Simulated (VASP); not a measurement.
Here is a VASP 6.6.1 calculation.

The input INCAR:

```
PREC = Accurate ; ENCUT = 400
EDIFF = 1E-6 ; ISMEAR = -1
SIGMA = 0.15 ; LREAL = False
LASPH = True ; NELM = 120
ALGO = Normal ; ISIF = 2
LWAVE = False ; LCHARG = True
GGA = PS ; LELF = True
LVHAR = True ; NBANDS = 41
GGA_COMPAT = False
```

KPOINTS

```
Automatic mesh
0
Gamma
  3 3 2
```

File POSCAR:

```
CaPdI6
1.0
    3.6702431100      6.3570475400      0.0000020000
   -3.6702431100      6.3570475400      0.0000020000
   -3.6702431100      2.1190136800      6.8784616700
Ca I Pd
1 6 1
Direct
    0.4938431515      0.0108145481      0.5000184861
    0.2495705278      0.8406197382      0.7884572278
    0.9038184015      0.4592466353      0.7954959316
    0.6338422842      0.1203447640      0.7891138676
    0.7579162715      0.1452416712      0.2144394000
    0.0960859882      0.5431336089      0.2026134314
    0.3609701595      0.8847234729      0.2079922194
   -0.0003089646      0.0039050853      0.0022441054
```

Potentials or basis: VASP PAW PBE potentials, release 64 (Ca_sv, I, Pd).

Run with:

```bash
$ cat potpaw_PBE.64/Ca_sv/POTCAR potpaw_PBE.64/I/POTCAR potpaw_PBE.64/Pd/POTCAR > POTCAR
$ mpirun -np 1 vasp_std > vasp.out
```

Problem. Estimate the pressure.

Solution. -0.3 GPa.

Problem. Predict the largest force.

Solution. 0.595 eV/Å.

Problem. Estimate the band gap on the k mesh.

Solution. 0.61 eV (least direct gap 0.72 eV).

Stress tensor (GPa, compression positive):
```
-0.43  0.08  0.07
 0.08 -0.29 -0.03
 0.07 -0.03 -0.04
```

Caveat: the k points lie up to 0.46 Å⁻¹ apart; the PAW data sets were made with another functional, which shifts forces and pressure a little; spin-orbit coupling is left out, which moves the levels of the heavy elements. A k mesh can miss the band edges.

Time and hardware: the PBEsol single point behind this (8 atoms in its input) needed 2.5 min on one MPI rank of Intel Xeon (Emerald Rapids). The host was shared with other jobs.
